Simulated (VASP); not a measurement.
A run of VASP 6.6.1:

File POSCAR:

```
PtSe2
1.0
    3.7469111531      0.0000000000      0.0000000000
   -1.8734555765      3.2449202443      0.0000000000
    0.0000000000      0.0000000000     50.4147279314
Se Pt
6 3
Direct
    0.6666666667      0.3333333333      0.3767349710
    0.3333333333      0.6666666667      0.4282551847
    0.6666666667      0.3333333333      0.4743521937
    0.3333333333      0.6666666667      0.5256478063
    0.6666666667      0.3333333333      0.5717448153
    0.3333333333      0.6666666667      0.6232650290
    0.0000000000      0.0000000000      0.4028272061
    0.0000000000      0.0000000000      0.5000000000
    0.0000000000      0.0000000000      0.5971727939
```

Contents of INCAR.step1:

```
ALGO = Normal
DIPOL = 0.5 0.5 0.500
EDIFF = 1E-4
ENCUT = 520
GGA = PE
IDIPOL = 3
ISMEAR = 0
LASPH = T
LCHARG = F
LDIPOL = T
LREAL = F
LWAVE = T
NBANDS = 43
NELM = 100
PREC = Accurate
SIGMA = 0.1
```

File INCAR.step2:

```
ALGO = Normal
DIPOL = 0.5 0.5 0.500
EDIFF = 1E-6
ENCUT = 520
IDIPOL = 3
ISIF = 2
ISMEAR = 0
ISTART = 1
LASPH = T
LCHARG = F
LDIPOL = T
LMIXTAU = T
LREAL = F
LWAVE = F
METAGGA = R2SCAN
NBANDS = 43
NELM = 100
PREC = Accurate
SIGMA = 0.1
```

KPOINTS

```
k-points
0
Gamma
  12 12 1
```

Potentials or basis: VASP PAW PBE potentials, release 64 (Se, Pt).

Run with:

```bash
$ cat potpaw_PBE.64/Se/POTCAR potpaw_PBE.64/Pt/POTCAR > POTCAR
$ cp INCAR.step1 INCAR
$ mpirun -np 1 vasp_std > vasp.out
$ cp INCAR.step2 INCAR
$ mpirun -np 1 vasp_std > vasp.out
```

Hardware: 1 thread of Intel(R) Xeon(R) 6975P-C (Granite Rapids) (shared host).

Task: Estimate the wall time of this run.

Result: Wall time 34 min on 1 thread of Intel(R) Xeon(R) 6975P-C (Granite Rapids), with other jobs on the host, peak memory 0.93 GiB. Counts: k points 19.
